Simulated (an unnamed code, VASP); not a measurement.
**Li4HN in VASP and in the unnamed code**

```
Li H N
1.0
     5.51787    0.00000    0.00000
    -2.75893    4.77861    0.00000
     0.00000    0.00000    7.73040
Li H N
8 2 2
Direct
  0.33333 0.66667 0.00000
  0.66667 0.33333 0.00000
  0.50000 0.00000 0.36382
  0.50000 0.50000 0.36382
  0.00000 0.50000 0.36382
  0.00000 0.50000 0.63618
  0.50000 0.50000 0.63618
  0.50000 0.00000 0.63618
  0.00000 0.00000 0.50000
  0.00000 0.00000 0.00000
  0.33333 0.66667 0.50000
  0.66667 0.33333 0.50000
```

Alike in both runs: functional PBE; k mesh 6 × 6 × 4; occupations gaussian, width 0.1 eV; no spin polarisation.

The unnamed code relaxed the structure, and its values are those at the end. VASP's run is a single point on that final structure, the one shown.

```csv
,VASP,unnamed code
version,VASP 6.6.1,unnamed code
potentials or method,"VASP PAW PBE potentials, release 64 (Li_sv, H, N), cutoff 520 eV","scalar-relativistic, plane waves, PAW"
valence electrons in the cell,36,36
```

|  | VASP | unnamed code | unnamed code less VASP |
| --- | --- | --- | --- |
| gap on the k mesh at the Fermi level (eV) | none | none | - |
| rms of the force components (eV/Å) | 0.005 | 0.012 | +0.0071 |

A gap of «none» marks a metal or a gap that the smearing closes. With one functional, cell and mesh, what is left measures potentials, basis and numerics.

Noted on VASP's run: the cutoff is under 1.25 times that of the potentials, so the pressure is a little rough.

How long it took:

- unnamed code: 64 s of wall time on 1 thread of an Arm Neoverse V1, started by `dft run input.yaml --threads 1 --pin off --max-ram 2560MiB --backend cpu --events-out ev --progress --plain --runs-dir out`.

Each run was timed once on a shared host, so it is rough. The unnamed code's time covers its whole relaxation, of 10 steps. The unnamed code was a development build.
